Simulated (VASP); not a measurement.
# Be17Se16 (a cell with a defect) in VASP: relaxation of the atoms with PBEsol

Aim: the relaxation of the atoms of Be17Se16 (a cell with a defect) with PBEsol.

Everything below comes from runs of VASP 6.6.1. Logs are shortened: lines on timing, memory, paths and dates and some standing lists are left out, and cuts for length are marked.

**1. The cell of the first run**

The cell holds a defect, 33 atoms: a = 8.883 Å, b = 8.883 Å, c = 8.883 Å, α = 109.47°, β = 109.47°, γ = 109.47°.

**2. Relaxation of the atoms, PBEsol (with an interstitial atom)**

Contents of INCAR:

```
ALGO = Normal ; EDIFF = 1E-7
EDIFFG = -0.025 ; ENCUT = 520
GGA = PS ; GGA_COMPAT = False
IBRION = 2 ; ISIF = 2
ISMEAR = 0 ; KPAR = 2
LASPH = True ; LCHARG = False
LREAL = Auto ; LWAVE = False
NCORE = 2 ; NELM = 120
NELMIN = 4 ; NSW = 65
PREC = Accurate ; SIGMA = 0.01
```

Contents of KPOINTS:

```
Automatic mesh
0
Gamma
  2 2 2
  0.5 0.5 0.5
```

Contents of POSCAR:

```
Be17Se16
1.0
   -5.1287175262     -5.1287175262     -5.1287175262
   -5.1287175262      5.1287175262      5.1287175262
    5.1287175262      5.1287175262     -5.1287175262
Be Se
17 16
Direct
    0.7500000000      0.0000000000      0.2500000000
    0.5000000000      0.0000000000      0.5000000000
    0.2500000000      0.0000000000      0.7500000000
    0.7500000000      0.5000000000      0.7500000000
    0.7500000000      0.2500000000      0.0000000000
    0.5000000000      0.2500000000      0.2500000000
    0.2500000000      0.2500000000      0.5000000000
    0.0000000000      0.2500000000      0.7500000000
    0.0000000000      0.0000000000      0.0000000000
    0.7500000000      0.7500000000      0.5000000000
    0.5000000000      0.7500000000      0.7500000000
    0.5000000000      0.5000000000      0.0000000000
    0.2500000000      0.5000000000      0.2500000000
    0.0000000000      0.5000000000      0.5000000000
    0.2500000000      0.7500000000      0.0000000000
    0.0000000000      0.7500000000      0.2500000000
    0.2500000000      0.0000000000      0.0000000000
    0.5000000000      0.0000000000      0.2500000000
    0.2500000000      0.0000000000      0.5000000000
    0.0000000000      0.0000000000      0.7500000000
    0.5000000000      0.5000000000      0.7500000000
    0.5000000000      0.2500000000      0.0000000000
    0.2500000000      0.2500000000      0.2500000000
    0.0000000000      0.2500000000      0.5000000000
    0.7500000000      0.2500000000      0.7500000000
    0.7500000000      0.0000000000      0.0000000000
    0.5000000000      0.7500000000      0.5000000000
    0.2500000000      0.7500000000      0.7500000000
    0.2500000000      0.5000000000      0.0000000000
    0.0000000000      0.5000000000      0.2500000000
    0.7500000000      0.5000000000      0.5000000000
    0.0000000000      0.7500000000      0.0000000000
    0.7500000000      0.7500000000      0.2500000000
```

Potentials or basis: VASP PAW PBE potentials, release 64 (Be, Se).

Command:

```console
$ cat potpaw_PBE.64/Be/POTCAR potpaw_PBE.64/Se/POTCAR > POTCAR
$ mpirun -np 4 vasp_std > vasp.out
```

OUTCAR:

```text
EDIFF = 1E-7
   EDIFFG = -0.025
   ENCUT = 520
   GGA = PS
   IBRION = 2
   ISIF = 2
   ISMEAR = 0
   LASPH = True
   LREAL = Auto
   NELM = 120
   NELMIN = 4
   NSW = 65
   PREC = Accurate

 ion  position               nearest neighbor table
   1  0.750  0.000  0.250-  18 2.22  24 2.22  26 2.22  33 2.22
   2  0.500  0.000  0.500-  18 2.22  19 2.22  25 2.22  27 2.22
   3  0.250  0.000  0.750-  17 2.22  19 2.22  20 2.22  22 2.22  28 2.22
   4  0.750  0.500  0.750-  21 2.22  25 2.22  31 2.22  32 2.22
   5  0.750  0.250  0.000-  22 2.22  25 2.22  26 2.22  30 2.22
   6  0.500  0.250  0.250-  17 2.22  18 2.22  22 2.22  23 2.22  31 2.22
   7  0.250  0.250  0.500-  19 2.22  21 2.22  23 2.22  24 2.22
   8  0.000  0.250  0.750-  20 2.22  24 2.22  25 2.22  29 2.22
   9  0.000  0.000  0.000-  17 2.22  20 2.22  23 2.22  26 2.22  32 2.22
  10  0.750  0.750  0.500-  20 2.22  27 2.22  31 2.22  33 2.22
  11  0.500  0.750  0.750-  21 2.22  26 2.22  27 2.22  28 2.22
  12  0.500  0.500  0.000-  21 2.22  22 2.22  29 2.22  33 2.22
  13  0.250  0.500  0.250-  23 2.22  27 2.22  29 2.22  30 2.22
  14  0.000  0.500  0.500-  24 2.22  28 2.22  30 2.22  31 2.22
  15  0.250  0.750  0.000-  17 2.22  18 2.22  28 2.22  29 2.22  32 2.22
  16  0.000  0.750  0.250-  19 2.22  30 2.22  32 2.22  33 2.22
  17  0.250  0.000  0.000-   3 2.22   6 2.22   9 2.22  15 2.22  18 2.56  20 2.56  22 2.56  23 2.56
                            28 2.56  32 2.56
  18  0.500  0.000  0.250-   1 2.22   2 2.22   6 2.22  15 2.22  17 2.56
  19  0.250  0.000  0.500-   2 2.22   3 2.22   7 2.22  16 2.22
  20  0.000  0.000  0.750-   3 2.22   8 2.22   9 2.22  10 2.22  17 2.56
  21  0.500  0.500  0.750-   4 2.22   7 2.22  11 2.22  12 2.22
  22  0.500  0.250  0.000-   3 2.22   5 2.22   6 2.22  12 2.22  17 2.56
  23  0.250  0.250  0.250-   6 2.22   7 2.22   9 2.22  13 2.22  17 2.56
  24  0.000  0.250  0.500-   1 2.22   7 2.22   8 2.22  14 2.22
  25  0.750  0.250  0.750-   2 2.22   4 2.22   5 2.22   8 2.22
  26  0.750  0.000  0.000-   1 2.22   5 2.22   9 2.22  11 2.22
  27  0.500  0.750  0.500-   2 2.22  10 2.22  11 2.22  13 2.22
  28  0.250  0.750  0.750-   3 2.22  11 2.22  14 2.22  15 2.22  17 2.56
  29  0.250  0.500  0.000-   8 2.22  12 2.22  13 2.22  15 2.22
  30  0.000  0.500  0.250-   5 2.22  13 2.22  14 2.22  16 2.22
  31  0.750  0.500  0.500-   4 2.22   6 2.22  10 2.22  14 2.22
  32  0.000  0.750  0.000-   4 2.22   9 2.22  15 2.22  16 2.22  17 2.56
  33  0.750  0.750  0.250-   1 2.22  10 2.22  12 2.22  16 2.22

  LATTYP: Found a body centered cubic cell.
 ALAT       =    10.2574350524

  Lattice vectors:

 A1 = (  -5.1287175262,  -5.1287175262,  -5.1287175262)
 A2 = (  -5.1287175262,   5.1287175262,   5.1287175262)
 A3 = (   5.1287175262,   5.1287175262,  -5.1287175262)

Analysis of symmetry for initial positions (statically):
=====================================================================
 Subroutine PRICEL returns:
 Original cell was already a primitive cell.

 Routine SETGRP: Setting up the symmetry group for a
 body centered cubic supercell.

 Subroutine GETGRP returns: Found 24 space group operations
 (whereof  6 operations were pure point group operations)
 out of a pool of 48 trial point group operations.

The static configuration has the point symmetry C_3v.
 The point group associated with its full space group is T_d .

Analysis of symmetry for dynamics (positions and initial velocities):
=====================================================================
 Subroutine PRICEL returns:
 Original cell was already a primitive cell.

 Routine SETGRP: Setting up the symmetry group for a
 body centered cubic supercell.

 Subroutine GETGRP returns: Found 24 space group operations
 (whereof  6 operations were pure point group operations)
 out of a pool of 48 trial point group operations.

The dynamic configuration has the point symmetry C_3v.
 The point group associated with its full space group is T_d .

 Subroutine INISYM returns: Found 24 space group operations
 (whereof  6 operations are pure point group operations),
 and found     1 'primitive' translations

----------------------------------------------------------------------------------------

                                     Primitive cell

  volume of cell :     539.6179

  direct lattice vectors                    reciprocal lattice vectors
[... 85 lines left out ...]

 Generating k-lattice:

  Cartesian coordinates                     Fractional coordinates (reciprocal lattice)
    -0.048745130  0.000000000 -0.048745130     0.500000000  0.000000000  0.000000000
    -0.048745130  0.048745130  0.000000000     0.000000000  0.500000000  0.000000000
     0.000000000  0.048745130 -0.048745130     0.000000000  0.000000000  0.500000000

  Length of vectors
     0.068936023  0.068936023  0.068936023

  Shift w.r.t. Gamma in fractional coordinates (k-lattice)
     0.500000000  0.500000000  0.500000000

 Subroutine IBZKPT returns following result:
 ===========================================

 Found      2 irreducible k-points:

 Following reciprocal coordinates:
            Coordinates               Weight
  0.250000  0.250000  0.250000      2.000000
 -0.250000  0.250000  0.250000      6.000000
   k-points           NKPTS =      2   k-points in BZ     NKDIM =      2   number of bands    NBANDS=     82
   number of dos      NEDOS =    301   number of ions     NIONS =     33
   total plane-waves  NPLWV = 343000
   dimension x,y,z NGX =    70 NGY =   70 NGZ =   70
   dimension x,y,z NGXF=   140 NGYF=  140 NGZF=  140
   ions per type =              17  16
   NGX,Y,Z   is equivalent  to a cutoff of  13.10, 13.10, 13.10 a.u.
   NGXF,Y,Z  is equivalent  to a cutoff of  26.20, 26.20, 26.20 a.u.
 SYSTEM =  unknown system
   PREC   = accura    normal or accurate (medium, high low for compatibility)
   ISTART =      0    job   : 0-new  1-cont  2-samecut
   ICHARG =      2    charge: 1-file 2-atom 10-const
   ISPIN  =      1    spin polarized calculation?
   LNONCOLLINEAR =      F non collinear calculations
   LSORBIT =      F    spin-orbit coupling
   LASPH  =      T    aspherical Exc in radial PAW
   ENCUT  =  520.0 eV  38.22 Ry    6.18 a.u.  16.52 16.52 16.52*2*pi/ulx,y,z
   NELM   =    120;   NELMIN=  4; NELMDL= -5     # of ELM steps
   EDIFF  = 0.1E-06   stopping-criterion for ELM
   LREAL  =      T    real-space projection
   EDIFFG = -.3E-01   stopping-criterion for IOM
   NSW    =     65    number of steps for IOM
   IBRION =      2    ionic relax: 0-MD 1-quasi-New 2-CG
   NFREE  =      1    steps in history (QN), initial steepest desc. (CG)
   ISIF   =      2    stress and relaxation
   ISYM   =      2    0-nonsym 1-usesym 2-fastsym
   POTIM  = 0.5000    time-step for ionic-motion
   TEBEG  =    0.0;   TEEND  =   0.0 temperature during run
   PSTRESS=    0.0 pullay stress
   NELECT =     130.0000    total number of electrons
   NUPDOWN=      -1.0000    fix difference up-down
   EMIN   =  10.00;   EMAX   =-10.00  energy-range for DOS
   EFERMI =   0.00;   METHOD = LEGACY
   ISMEAR =     0;   SIGMA  =   0.01  broadening in eV -4-tet -1-fermi 0-gaus
   EFERMI_NEDOS =   21; number of points for ismear=-14 and -15
   IALGO  =     38    algorithm
   IMIX   =      4    mixing-type and parameters
     AMIX     =   0.40;   BMIX     =  1.00
     AMIX_MAG =   1.60;   BMIX_MAG =  1.00
  volume/ion in A,a.u.               =      16.35       110.35
  Fermi-wavevector in a.u.,A,eV,Ry     =   1.018655  1.924979 14.118198  1.037658
  Thomas-Fermi vector in A             =   2.152125
   LORBIT       =      0    0 simple, 1 ext, 2 COOP (PROOUT), +10 PAW based schemes
   GGA     = PS    functional components
   LHFCALC =     F    Hartree Fock is set to
   AEXX    =    0.0000 exact exchange contribution
   IVDW    =     0    specifies the selected vdW correction
   LEPSILON=     F    determine dielectric tensor
   LRPA    =     F    only Hartree local field effects (RPA)
 conjugate gradient relaxation of ions
 non-spin polarized calculation
 Gauss-broadening in eV      SIGMA  =   0.01
  energy-cutoff  :      520.00
  volume of cell :      539.62
 maximum number of plane-waves:     14540
 NGX is ok and might be reduce to    70

--------------------------------------- Ionic step        1  -------------------------------------------

 number of electron     130.0000013 magnetization

 Free energy of the ion-electron system (eV)
  ---------------------------------------------------
  ext. energy  EPLUGINS =         0.00000000
  ---------------------------------------------------
  free energy    TOTEN  =      -150.71600559 eV

  energy without entropy =     -150.71600559  energy(sigma->0) =     -150.71600559

------------------------ aborting loop because EDIFF is reached ----------------------------------------

  FORCE on cell =-STRESS in cart. coord.  units (eV):
  Direction    XX          YY          ZZ          XY          YZ          ZX
  --------------------------------------------------------------------------------------
  -------------------------------------------------------------------------------------
  Total        4.7314261      4.7314261      4.7314261      0.0000000      0.0000000     -0.0000000
  in kB       14.0480587     14.0480587     14.0480587      0.0000000      0.0000000     -0.0000000
  external PRESSURE =      14.0480587 kB  Pullay stress =       0.0000000 kB
[... 255 lines left out ...]
--------------------------------------- Ionic step        5  -------------------------------------------

 number of electron     130.0000006 magnetization

 Free energy of the ion-electron system (eV)
  ---------------------------------------------------
  ext. energy  EPLUGINS =         0.00000000
  ---------------------------------------------------
  free energy    TOTEN  =      -150.81665048 eV

  energy without entropy =     -150.81665048  energy(sigma->0) =     -150.81665048

 E-fermi :   5.9465     XC(G=0):  -9.7183

 val. band max:        5.8760511458   @ k =   0.2500   0.2500   0.2500
 cond. band min:       6.6562621979   @ k =   0.2500   0.2500   0.2500
 fundamental gap:      0.7802110522
 Fermi energy:         5.9465050502

 k-point     1 :       0.2500    0.2500    0.2500
  band No.  band energies     occupation
      1     -10.0033      2.00000
      2      -9.8496      2.00000
      3      -9.8496      2.00000
      4      -9.8496      2.00000
      5      -9.0006      2.00000
      6      -9.0006      2.00000
[... 69 lines left out ...]
     76       7.4801      0.00000
     77       7.8249      0.00000

 k-point     2 :      -0.2500    0.2500    0.2500
  band No.  band energies     occupation
      1     -10.2700      2.00000
      2      -9.6461      2.00000
      3      -9.5097      2.00000
      4      -9.5097      2.00000
      5      -9.5083      2.00000
      6      -9.1712      2.00000
[... 69 lines left out ...]
     76       8.3521      0.00000
     77       8.4094      0.00000
 [bands above 77 left out]

------------------------ aborting loop because EDIFF is reached ----------------------------------------

  FORCE on cell =-STRESS in cart. coord.  units (eV):
  Direction    XX          YY          ZZ          XY          YZ          ZX
  --------------------------------------------------------------------------------------
  -------------------------------------------------------------------------------------
  Total        4.6250633      4.6250633      4.6250633     -0.0000000      0.0000000      0.0000000
  in kB       13.7322574     13.7322574     13.7322574     -0.0000000      0.0000000      0.0000000
  external PRESSURE =      13.7322574 kB  Pullay stress =       0.0000000 kB
[... 48 lines left out ...]
  FREE ENERGIE OF THE ION-ELECTRON SYSTEM (eV)
  ---------------------------------------------------
  free  energy   TOTEN  =      -150.8166504799 eV

  energy  without entropy=     -150.8166504799  energy(sigma->0) =     -150.81665048

 reached required accuracy - stopping structural energy minimisation
```

Wall time 3.6 min (4 MPI ranks of Intel Xeon Platinum 8559C (Emerald Rapids), shared host); peak memory 0.49 GiB.

What came out:

| Property | Result |
| --- | --- |
| Free energy | -150.8167 eV |
| Energy gained by relaxing | 3.0 meV/atom |
| Ionic steps | 5 |
| Pressure after relaxing | 1.4 GPa |
| Largest force after relaxing | 0.024 eV/Å |
| Band gap on the k mesh | 0.78 eV |

Forces on the atoms (eV/Å):
```
Be  -0.009 -0.009 -0.020
Be   0.009  0.009 -0.020
Be   0.002  0.002 -0.002
Be   0.020 -0.009  0.009
Be  -0.020 -0.009 -0.009
Be   0.002 -0.002  0.002
Be   0.009  0.020 -0.009
Be  -0.009  0.009  0.020
Be  -0.002 -0.002 -0.002
Be   0.009 -0.009  0.020
Be  -0.009 -0.020 -0.009
Be  -0.020  0.009  0.009
Be  -0.009  0.020  0.009
Be   0.009 -0.020  0.009
Be  -0.002  0.002  0.002
Be   0.020  0.009 -0.009
Be   0.000  0.000  0.000
Se   0.000  0.000  0.016
Se  -0.008 -0.008  0.008
Se   0.000  0.000 -0.016
Se   0.000  0.000  0.000
Se   0.016  0.000  0.000
Se   0.000 -0.016  0.000
Se   0.000  0.000  0.000
Se   0.000  0.000  0.000
Se   0.008  0.008  0.008
Se   0.000  0.000  0.000
Se   0.000  0.016  0.000
Se   0.008 -0.008 -0.008
Se   0.000  0.000  0.000
Se  -0.008  0.008 -0.008
Se  -0.016  0.000  0.000
Se   0.000  0.000  0.000
```

The path:
```
step  energy change (eV)  largest force (eV/Å)  pressure (GPa)
   1              0.0000                0.3921            1.40
   2             -0.0581                0.2016            1.37
   3             -0.0903                0.1417            1.37
   4             -0.0907                0.1457            1.38
   5             -0.1006                0.0238            1.37
```

Final structure:
```yaml
crystal:
  lattice:
    - [-5.12872, -5.12872, -5.12872]
    - [-5.12872, 5.12872, 5.12872]
    - [5.12872, 5.12872, -5.12872]
  atoms:
    - { symbol: Be, position: [0.75303, 0.00000, 0.25227] }
    - { symbol: Be, position: [0.50227, 0.00000, 0.50303] }
    - { symbol: Be, position: [0.25000, 0.00000, 0.74677] }
    - { symbol: Be, position: [0.74697, 0.49697, 0.74924] }
    - { symbol: Be, position: [0.75303, 0.25227, 0.00000] }
    - { symbol: Be, position: [0.50323, 0.25323, 0.25323] }
    - { symbol: Be, position: [0.25000, 0.25227, 0.50303] }
    - { symbol: Be, position: [0.99773, 0.25076, 0.74773] }
    - { symbol: Be, position: [0.99677, 0.00000, 0.00000] }
    - { symbol: Be, position: [0.74697, 0.74924, 0.49697] }
    - { symbol: Be, position: [0.50076, 0.74773, 0.74773] }
    - { symbol: Be, position: [0.50227, 0.50303, 0.00000] }
    - { symbol: Be, position: [0.25000, 0.50303, 0.25227] }
    - { symbol: Be, position: [0.99924, 0.49697, 0.49697] }
    - { symbol: Be, position: [0.25000, 0.74677, 0.00000] }
    - { symbol: Be, position: [0.99773, 0.74773, 0.25076] }
    - { symbol: Be, position: [0.25000, 0.00000, 0.00000] }
    - { symbol: Se, position: [0.50466, 0.00000, 0.25466] }
    - { symbol: Se, position: [0.25000, 0.00000, 0.49786] }
    - { symbol: Se, position: [0.99534, 0.00000, 0.74534] }
    - { symbol: Se, position: [0.50000, 0.50000, 0.75000] }
    - { symbol: Se, position: [0.50466, 0.25466, 0.00000] }
    - { symbol: Se, position: [0.25000, 0.25466, 0.25466] }
    - { symbol: Se, position: [0.00000, 0.25000, 0.50000] }
    - { symbol: Se, position: [0.75000, 0.25000, 0.75000] }
    - { symbol: Se, position: [0.74786, 0.00000, 0.00000] }
    - { symbol: Se, position: [0.50000, 0.75000, 0.50000] }
    - { symbol: Se, position: [0.25000, 0.74534, 0.74534] }
    - { symbol: Se, position: [0.25000, 0.49786, 0.00000] }
    - { symbol: Se, position: [0.00000, 0.50000, 0.25000] }
    - { symbol: Se, position: [0.75214, 0.50214, 0.50214] }
    - { symbol: Se, position: [0.99534, 0.74534, 0.00000] }
    - { symbol: Se, position: [0.75000, 0.75000, 0.25000] }
```

Caveat: the cell differs from its parent crystal (with an interstitial atom); the PAW data sets were made with another functional, which shifts forces and pressure a little.
